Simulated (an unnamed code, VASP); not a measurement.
## ScAl3 in VASP and in the unnamed code

```xyz
4
Lattice="4.1354 0.0000 0.0000 0.0000 4.1354 0.0000 0.0000 0.0000 4.1354" Properties=species:S:1:pos:R:3 pbc="T T T"
Sc    0.0000    0.0000    0.0000
Al    2.0677    0.0000    2.0677
Al    0.0000    2.0677    2.0677
Al    2.0677    2.0677    0.0000
```

Alike in both runs: functional RPBE; k mesh 6 × 6 × 6; occupations methfessel-paxton of order 1, width 0.05 eV; no spin polarisation.

The unnamed code relaxed the structure, and its values are those at the end. VASP's run is a single point on that final structure, the one shown.

|  | VASP | unnamed code |
| --- | --- | --- |
| version | VASP 6.6.1 | unnamed code |
| potentials or method | VASP PAW PBE potentials, release 64 (Sc_sv, Al), cutoff 520 eV | plane waves, PAW |
| valence electrons in the cell | 20 | 20 |

VASP gave:

- pressure (GPa): -0.1

Task: Which values does the unnamed code return?

Result: Pressure (GPa): 0.0.

VASP's potentials were made for PBE, not for RPBE.

Time and hardware:

- unnamed code: 6.4 s of wall time on 1 thread of an Arm Neoverse V2.

Each run was timed once on a host shared with other jobs, which can slow it. The unnamed code's time covers its whole relaxation, of 5 steps. The unnamed code was a development build. These times show the scale of the cost.
